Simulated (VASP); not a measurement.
Wanted: the native input for a VASP 6.6.1 run.

* Task: single point
* Functional: PBE
* Potentials or basis: VASP PAW PBE potentials, release 64 (Ti_sv, C)
* Cutoff: 600 eV
* k mesh: 17 × 17 × 17
* Occupations: methfessel-paxton, width 0.05 eV
* Spin: no spin polarisation
* Dipole correction: no
* Further INCAR settings: ALGO = Normal; EDIFF = 1e-06; NBANDS = 15

The structure of TiC lies in POSCAR:

```
TiC
1.0
    0.0000000000      2.1591160564      2.1591160564
    2.1591160564      0.0000000000      2.1591160564
    2.1591160564      2.1591160564      0.0000000000
Ti C
1 1
Direct
    0.0000000000      0.0000000000      0.0000000000
    0.5000000000      0.5000000000      0.5000000000
```

One way to write it, as run:

INCAR

```
SYSTEM = TiC
  PREC = Accurate
  ENCUT = 600
  EDIFF = 1E-6
  ISMEAR = 1
  SIGMA = 0.05
  LREAL = .False.
  LASPH = .True.
  NELM = 120
  ALGO = Normal
  ISIF = 2
  LWAVE = .False.
  LCHARG = .False.
  GGA = PE
  NBANDS = 15
  GGA_COMPAT = .False.
```

KPOINTS

```
regular mesh
0
Gamma
  17 17 17
  0 0 0
```

Potentials or basis: VASP PAW PBE potentials, release 64 (Ti_sv, C).

Command:

```bash
$ cat potpaw_PBE.64/Ti_sv/POTCAR potpaw_PBE.64/C/POTCAR > POTCAR
$ mpirun -np 1 vasp_std > vasp.out
```

It gave:

The pressure is 2.7 GPa and the band gap on the k mesh is zero (bands 8 and 9 overlap by 1.10 eV).

It took 34 s on 1 thread of Intel Xeon 8481C, with other jobs on the host, peak memory 0.19 GiB.
